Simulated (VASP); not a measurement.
# KZnF3 (P4/mmm) in VASP: notebook

The runs below take KZnF3 through single point, with LDA.

Everything below comes from runs of VASP 6.6.1. Logs are shortened: lines on timing, memory, paths and dates and some standing lists are left out, and cuts for length are marked.

**1. The cell of the first run**

It takes space group P4/mmm (No. 123, tetragonal). The conventional cell has a = 4.037 Å, b = 4.037 Å, c = 4.050 Å, α = 90.00°, β = 90.00°, γ = 90.00°. K (site symmetry 4/mmm) has 12 F at 2.85 to 2.86 Å and 8 Zn at 3.50 Å within 3.8 Å. Within 2.7 Å of Zn (site symmetry 4/mmm) lie 6 F at 2.02 Å. Within 2.7 Å of F (site symmetry 4/mmm) lie 2 Zn at 2.02 Å. F (site symmetry mmm) has 2 Zn at 2.02 Å within 2.7 Å.

**2. Single point, LDA**

Input file INCAR:

```
SYSTEM = KZnF3
ALGO = Normal
EDIFF = 1E-6
ENCUT = 600
GGA_COMPAT = .FALSE.
ISIF = 2
ISMEAR = -1
LASPH = .TRUE.
LCHARG = .TRUE.
LELF = .TRUE.
LREAL = .FALSE.
LVHAR = .TRUE.
LWAVE = .FALSE.
NBANDS = 29
NELM = 120
PREC = Accurate
SIGMA = 0.02
```

Input file KPOINTS:

```
k-points
0
G
  5 5 5
  0 0 0
```

Input file POSCAR:

```
KZnF3
1.0
    4.0365000000      0.0000000000      0.0000000000
    0.0000000000      4.0365000000      0.0000000000
    0.0000000000      0.0000000000      4.0500000000
K Zn F
1 1 3
Direct
    0.0000000000      0.0000000000      0.0000000000
    0.5000000000      0.5000000000      0.5000000000
    0.5000000000      0.5000000000      0.0000000000
    0.0000000000      0.5000000000      0.5000000000
    0.5000000000      0.0000000000      0.5000000000
```

Potentials or basis: VASP PAW LDA potentials, release 64 (K_sv, Zn, F).

Command:

```bash
cat potpaw_LDA.64/K_sv/POTCAR potpaw_LDA.64/Zn/POTCAR potpaw_LDA.64/F/POTCAR > POTCAR
mpirun -np 1 vasp_std > vasp.out
```

OUTCAR:

```text
SYSTEM = KZnF3
   EDIFF = 1E-6
   ENCUT = 600
   ISIF = 2
   ISMEAR = -1
   LASPH = .TRUE.
   LREAL = .FALSE.
   NELM = 120
   PREC = Accurate

 ion  position               nearest neighbor table
   1  0.000  0.000  0.000-   3 2.85   3 2.85   3 2.85   3 2.85
   2  0.500  0.500  0.500-   4 2.02   5 2.02   5 2.02   4 2.02   3 2.02   3 2.02
   3  0.500  0.500  0.000-   2 2.02   2 2.02   1 2.85   1 2.85   1 2.85   1 2.85
   4  0.000  0.500  0.500-   2 2.02   2 2.02
   5  0.500  0.000  0.500-   2 2.02   2 2.02

  LATTYP: Found a simple tetragonal cell.
 ALAT       =     4.0365000000
 C/A-ratio  =     1.0033444816

  Lattice vectors:

 A1 = (   4.0365000000,   0.0000000000,   0.0000000000)
 A2 = (   0.0000000000,   4.0365000000,   0.0000000000)
 A3 = (   0.0000000000,   0.0000000000,   4.0500000000)

Analysis of symmetry for initial positions (statically):
=====================================================================
 Subroutine PRICEL returns:
 Original cell was already a primitive cell.

 Routine SETGRP: Setting up the symmetry group for a
 simple tetragonal supercell.

 Subroutine GETGRP returns: Found 16 space group operations
 (whereof 16 operations were pure point group operations)
 out of a pool of 16 trial point group operations.

The static configuration has the point symmetry D_4h.

Analysis of symmetry for dynamics (positions and initial velocities):
=====================================================================
 Subroutine PRICEL returns:
 Original cell was already a primitive cell.

 Routine SETGRP: Setting up the symmetry group for a
 simple tetragonal supercell.

 Subroutine GETGRP returns: Found 16 space group operations
 (whereof 16 operations were pure point group operations)
 out of a pool of 16 trial point group operations.

The dynamic configuration has the point symmetry D_4h.

 Subroutine INISYM returns: Found 16 space group operations
 (whereof 16 operations are pure point group operations),
 and found     1 'primitive' translations

----------------------------------------------------------------------------------------

                                     Primitive cell

  volume of cell :      65.9880

  direct lattice vectors                    reciprocal lattice vectors
     4.036500000  0.000000000  0.000000000     0.247739378  0.000000000  0.000000000
     0.000000000  4.036500000  0.000000000     0.000000000  0.247739378  0.000000000
     0.000000000  0.000000000  4.050000000     0.000000000  0.000000000  0.246913580

  length of vectors
     4.036500000  4.036500000  4.050000000     0.247739378  0.247739378  0.246913580

  position of ions in fractional coordinates (direct lattice)
     0.000000000  0.000000000  0.000000000
     0.500000000  0.500000000  0.500000000
     0.500000000  0.500000000  0.000000000
     0.000000000  0.500000000  0.500000000
     0.500000000  0.000000000  0.500000000

  ion indices of the primitive-cell ions
   primitive index   ion index
                 1           1
                 2           2
                 3           3
                 4           4
                 5           5

----------------------------------------------------------------------------------------

 KPOINTS: k-points

Automatic generation of k-mesh.
 Grid dimensions read from file:
 generate k-points for:    5    5    5

 Generating k-lattice:

  Cartesian coordinates                     Fractional coordinates (reciprocal lattice)
     0.049547876  0.000000000  0.000000000     0.200000000  0.000000000  0.000000000
     0.000000000  0.049547876  0.000000000     0.000000000  0.200000000  0.000000000
     0.000000000  0.000000000  0.049382716     0.000000000  0.000000000  0.200000000

  Length of vectors
     0.049547876  0.049547876  0.049382716

  Shift w.r.t. Gamma in fractional coordinates (k-lattice)
     0.000000000  0.000000000  0.000000000

 Subroutine IBZKPT returns following result:
 ===========================================

 Found     18 irreducible k-points:

 Following reciprocal coordinates:
            Coordinates               Weight
  0.000000  0.000000  0.000000      1.000000
  0.200000  0.000000  0.000000      4.000000
  0.400000  0.000000  0.000000      4.000000
  0.200000  0.200000  0.000000      4.000000
  0.400000  0.200000  0.000000      8.000000
  0.400000  0.400000  0.000000      4.000000
[... 10 lines left out ...]
  0.400000  0.200000  0.400000     16.000000
  0.400000  0.400000  0.400000      8.000000
   k-points           NKPTS =     18   k-points in BZ     NKDIM =     18   number of bands    NBANDS=     29
   number of dos      NEDOS =    301   number of ions     NIONS =      5
   total plane-waves  NPLWV =  32768
   dimension x,y,z NGX =    32 NGY =   32 NGZ =   32
   dimension x,y,z NGXF=    64 NGYF=   64 NGZF=   64
   ions per type =               1   1   3
   NGX,Y,Z   is equivalent  to a cutoff of  13.18, 13.18, 13.14 a.u.
   NGXF,Y,Z  is equivalent  to a cutoff of  26.36, 26.36, 26.27 a.u.
 SYSTEM =  KZnF3
   PREC   = accura    normal or accurate (medium, high low for compatibility)
   ISTART =      0    job   : 0-new  1-cont  2-samecut
   ICHARG =      2    charge: 1-file 2-atom 10-const
   ISPIN  =      1    spin polarized calculation?
   LNONCOLLINEAR =      F non collinear calculations
   LSORBIT =      F    spin-orbit coupling
   LASPH  =      T    aspherical Exc in radial PAW
   ENCUT  =  600.0 eV  44.10 Ry    6.64 a.u.   8.06  8.06  8.09*2*pi/ulx,y,z
   NELM   =    120;   NELMIN=  2; NELMDL= -5     # of ELM steps
   EDIFF  = 0.1E-05   stopping-criterion for ELM
   LREAL  =      F    real-space projection
   EDIFFG = 0.1E-04   stopping-criterion for IOM
   NSW    =      0    number of steps for IOM
   IBRION =     -1    ionic relax: 0-MD 1-quasi-New 2-CG
   NFREE  =      0    steps in history (QN), initial steepest desc. (CG)
   ISIF   =      2    stress and relaxation
   ISYM   =      2    0-nonsym 1-usesym 2-fastsym
   POTIM  = 0.5000    time-step for ionic-motion
   TEBEG  =    0.0;   TEEND  =   0.0 temperature during run
   PSTRESS=    0.0 pullay stress
   NELECT =      42.0000    total number of electrons
   NUPDOWN=      -1.0000    fix difference up-down
   EMIN   =  10.00;   EMAX   =-10.00  energy-range for DOS
   EFERMI =   0.00;   METHOD = LEGACY
   ISMEAR =    -1;   SIGMA  =   0.02  broadening in eV -4-tet -1-fermi 0-gaus
   EFERMI_NEDOS =   21; number of points for ismear=-14 and -15
   IALGO  =     38    algorithm
   IMIX   =      4    mixing-type and parameters
     AMIX     =   0.40;   BMIX     =  1.00
     AMIX_MAG =   1.60;   BMIX_MAG =  1.00
  volume/ion in A,a.u.               =      13.20        89.06
  Fermi-wavevector in a.u.,A,eV,Ry     =   1.408217  2.661144 26.981379  1.983075
  Thomas-Fermi vector in A             =   2.530397
   LORBIT       =      0    0 simple, 1 ext, 2 COOP (PROOUT), +10 PAW based schemes
   GGA     = CA    functional components
   LHFCALC =     F    Hartree Fock is set to
   AEXX    =    0.0000 exact exchange contribution
   IVDW    =     0    specifies the selected vdW correction
   LEPSILON=     F    determine dielectric tensor
   LRPA    =     F    only Hartree local field effects (RPA)
 non-spin polarized calculation
  energy-cutoff  :      600.00
  volume of cell :       65.99
 maximum number of plane-waves:      2227
   NGX = 17   NGY = 17   NGZ = 17

 number of electron      42.0000061 magnetization

 Free energy of the ion-electron system (eV)
  ---------------------------------------------------
  ext. energy  EPLUGINS =         0.00000000
  ---------------------------------------------------
  free energy    TOTEN  =       -23.08082951 eV

  energy without entropy =      -23.08082951  energy(sigma->0) =      -23.08082951

 E-fermi :  -0.8058     XC(G=0): -10.6311

 val. band max:       -1.3417950227   @ k =   0.4000   0.4000   0.0000
 cond. band min:       2.4780828447   @ k =   0.0000   0.0000   0.0000
 fundamental gap:      3.8198778674
 Fermi energy:        -0.8057881785

 k-point     1 :       0.0000    0.0000    0.0000
  band No.  band energies     occupation
      1     -27.6860      2.00000
      2     -22.3569      2.00000
      3     -21.6863      2.00000
      4     -21.6690      2.00000
      5     -11.4250      2.00000
      6     -11.4215      2.00000
[... 21 lines left out ...]
     28       9.7920      0.00000
     29      12.7284      0.00000

 k-point     2 :       0.2000    0.0000    0.0000
  band No.  band energies     occupation
      1     -27.6768      2.00000
      2     -22.3075      2.00000
      3     -21.7293      2.00000
      4     -21.6698      2.00000
      5     -11.4188      2.00000
      6     -11.4066      2.00000
[... 21 lines left out ...]
     28       9.8832      0.00000
     29      12.5006      0.00000

 k-point     3 :       0.4000    0.0000    0.0000
  band No.  band energies     occupation
      1     -27.6619      2.00000
      2     -22.2068      2.00000
      3     -21.8244      2.00000
      4     -21.6659      2.00000
      5     -11.4143      2.00000
      6     -11.3762      2.00000
[... 21 lines left out ...]
     28      10.0866      0.00000
     29      11.9162      0.00000

 k-point     4 :       0.2000    0.2000    0.0000
  band No.  band energies     occupation
      1     -27.6686      2.00000
      2     -22.2555      2.00000
      3     -21.7487      2.00000
      4     -21.6907      2.00000
      5     -11.4455      2.00000
      6     -11.3887      2.00000
[... 405 lines left out ...]
     28      10.2815      0.00000
     29      11.6184      0.00000

 k-point    17 :       0.4000    0.2000    0.4000
  band No.  band energies     occupation
      1     -27.6398      2.00000
      2     -21.9831      2.00000
      3     -21.8297      2.00000
      4     -21.7916      2.00000
      5     -11.5205      2.00000
      6     -11.5079      2.00000
[... 21 lines left out ...]
     28      10.5127      0.00000
     29      11.6062      0.00000

 k-point    18 :       0.4000    0.4000    0.4000
  band No.  band energies     occupation
      1     -27.6319      2.00000
      2     -21.8992      2.00000
      3     -21.8310      2.00000
      4     -21.8099      2.00000
      5     -11.5763      2.00000
      6     -11.5743      2.00000
[... 21 lines left out ...]
     28      10.6717      0.00000
     29      11.9282      0.00000

------------------------ aborting loop because EDIFF is reached ----------------------------------------

  FORCE on cell =-STRESS in cart. coord.  units (eV):
  Direction    XX          YY          ZZ          XY          YZ          ZX
  --------------------------------------------------------------------------------------
  -------------------------------------------------------------------------------------
  Total       -1.5873842     -1.5873842     -1.7007026      0.0000000     -0.0000000      0.0000000
  in kB      -38.5414179    -38.5414179    -41.2927706      0.0000000     -0.0000000      0.0000000
  external PRESSURE =     -39.4585355 kB  Pullay stress =       0.0000000 kB

 VOLUME and BASIS-vectors are now :
 -----------------------------------------------------------------------------
  energy-cutoff  :      600.00
  volume of cell :       65.99
      direct lattice vectors                 reciprocal lattice vectors
     4.036500000  0.000000000  0.000000000     0.247739378  0.000000000  0.000000000
     0.000000000  4.036500000  0.000000000     0.000000000  0.247739378  0.000000000
     0.000000000  0.000000000  4.050000000     0.000000000  0.000000000  0.246913580

 POSITION                                       TOTAL-FORCE (eV/Angst)
 -----------------------------------------------------------------------------------
      0.00000      0.00000      0.00000         0.000000      0.000000      0.000000
      2.01825      2.01825      2.02500         0.000000      0.000000      0.000000
      2.01825      2.01825      0.00000         0.000000      0.000000      0.000000
      0.00000      2.01825      2.02500         0.000000      0.000000      0.000000
      2.01825      0.00000      2.02500         0.000000      0.000000      0.000000
 -----------------------------------------------------------------------------------
    total drift:                                0.000000     -0.000000     -0.000000

  FREE ENERGIE OF THE ION-ELECTRON SYSTEM (eV)
  ---------------------------------------------------
  free  energy   TOTEN  =       -23.0808295101 eV

  energy  without entropy=      -23.0808295101  energy(sigma->0) =      -23.08082951
```

Run time: 44 s. Hardware: 1 thread of Intel Xeon (Emerald Rapids), shared host; peak memory 0.18 GiB.

What came out:

| Item | Value |
| --- | --- |
| Free energy | -23.0808 eV |
| Pressure | -3.9 GPa |
| Band gap on the k mesh | 3.82 eV (least direct gap 5.45 eV) |

Caveat: the cell stands under tension. A k mesh can miss the band edges.

**3. Single point, LDA**

This run uses another cell than the first one, of 13.37 Å³/atom.

Input file INCAR:

```
PREC = Accurate ; ENCUT = 600
EDIFF = 1E-6 ; ISMEAR = -1
SIGMA = 0.02 ; LREAL = False
LASPH = True ; NELM = 120
ALGO = Normal ; ISIF = 2
LWAVE = False ; LCHARG = False
GGA = CA ; NBANDS = 29
GGA_COMPAT = False
```

Input file KPOINTS:

```
Automatic mesh
0
Gamma
  5 5 5
```

POSCAR, as its differences from that of step 2:

```diff
@@ -2,4 +2,4 @@
 1.0
-    4.0365000000      0.0000000000      0.0000000000
-    0.0000000000      4.0365000000      0.0000000000
+    4.0635000000      0.0000000000      0.0000000000
+    0.0000000000      4.0635000000      0.0000000000
     0.0000000000      0.0000000000      4.0500000000
```

Potentials or basis: VASP PAW LDA potentials, release 64 (K_sv, Zn, F).

Command:

```bash
cat potpaw_LDA.64/K_sv/POTCAR potpaw_LDA.64/Zn/POTCAR potpaw_LDA.64/F/POTCAR > POTCAR
mpirun -np 1 vasp_std > vasp.out
```

Run time: 29 s. Hardware: 1 thread of Intel Xeon 8481C, shared host; peak memory 0.18 GiB.

The run converged. Its results:

```yaml
Free_energy: -23.0584 eV
Pressure: -5.0 GPa
Band_gap_on_the_k_mesh: 3.79 eV (least direct gap 5.34 eV)
```

Stress tensor (GPa, compression positive):
```
-5.05  0.00  0.00
 0.00 -5.05  0.00
 0.00  0.00 -4.79
```

Levels at points of the mesh, in eV from the valence-band top:
```tsv
k point	band 18	band 19	band 20	band 21	band 22	band 23	band 24	band 25
(0.00, 0.00, 0.00)	-1.75	-1.56	-1.56	-1.56	3.79	8.71	8.72	9.25
```

Caveat: the cell stands under tension.
